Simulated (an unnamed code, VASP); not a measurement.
## Two plane-wave programs on Li2O

INCAR

```
SYSTEM = Li2O
PREC = Accurate
ENCUT = 750
EDIFF = 1E-6
ISMEAR = 0
SIGMA = 0.05
LREAL = .FALSE.
LASPH = .TRUE.
NELM = 120
ALGO = Normal
ISIF = 2
LWAVE = .FALSE.
LCHARG = .TRUE.
LELF = .TRUE.
LVHAR = .TRUE.
NBANDS = 13
GGA_COMPAT = .FALSE.
```

KPOINTS

```
Automatic mesh
0
G
  10 10 10
  0 0 0
```

The input POSCAR:

```
Li2O
1.0
    0.0000000000      2.2653921737      2.2653921737
    2.2653921737      0.0000000000      2.2653921737
    2.2653921737      2.2653921737      0.0000000000
Li O
2 1
Direct
    0.2656226063      0.2343773937      0.2343773937
    0.7656226063      0.7343773937      0.7343773937
   -0.0135534580      0.0135534580      0.0135534580
```

Input for the unnamed code:

```yaml
crystal:
  lattice:
    - [0.0, 2.2653921737, 2.2653921737]
    - [2.2653921737, 0.0, 2.2653921737]
    - [2.2653921737, 2.2653921737, 0.0]
  atoms:
    - { symbol: Li, position: [0.2656226063, 0.2343773937, 0.2343773937] }
    - { symbol: Li, position: [0.7656226063, 0.7343773937, 0.7343773937] }
    - { symbol: O, position: [-0.013553458, 0.013553458, 0.013553458] }
basis:
  ecutwfc: 520.0
kpoints:
  mp_grid: { grid: [10, 10, 10] }
hamiltonian:
  xc: lda
  pseudopotentials: { kind: paw }
scf:
  occupations: { method: gaussian, width: 0.05 }
output:
  forces: true
  stress: true
  eigenvalues: true
```

Change from the starting cell: mode 4 frozen in at -0.070 Å, equal normal strain along x, y and z +0.0083.

Alike in both runs: task single point; functional LDA; k mesh 10 × 10 × 10; occupations gaussian, width 0.05 eV; no spin polarisation.

```csv
,VASP,unnamed code
version,VASP 6.6.1,unnamed code
potentials or method,"VASP PAW LDA potentials, release 64 (Li_sv, O), cutoff 750 eV","scalar-relativistic, plane waves, PAW"
valence electrons in the cell,12,12
```

VASP gave:

| Item | Value |
| --- | --- |
| gap on the k mesh at the Fermi level (eV) | 4.85 |
| least direct gap on the mesh (eV) | 5.64 |
| pressure (GPa) | -1.5 |
| traceless stress, the component that is largest in VASP (GPa) | -0.61 |
| rms of the force components (eV/Å) | 0.311 |

**Question.** Estimate the unnamed code's values.

**Answer.** gap on the k mesh at the Fermi level (eV): 4.86; least direct gap on the mesh (eV): 5.63; pressure (GPa): -1.2; traceless stress, the component that is largest in VASP (GPa): -0.59; rms of the force components (eV/Å): 0.307.

LDA's correlation is that of Perdew and Zunger in VASP and of Perdew and Wang (1992) in the unnamed code. Atom by atom the forces differ by 0.004 eV/Å (rms over components).

Run times:

- unnamed code: 4.8 s of wall time on 1 thread of an Arm Neoverse N1, started by `dft run input.yaml --threads 1 --pin off --max-ram 2048MiB --backend cpu --events-out ev --progress --plain --runs-dir out`.

Each run was timed once on a shared host, so it is rough. A run may also have computed things that aren't shown. The unnamed code was a development build. These times show the scale of the cost.
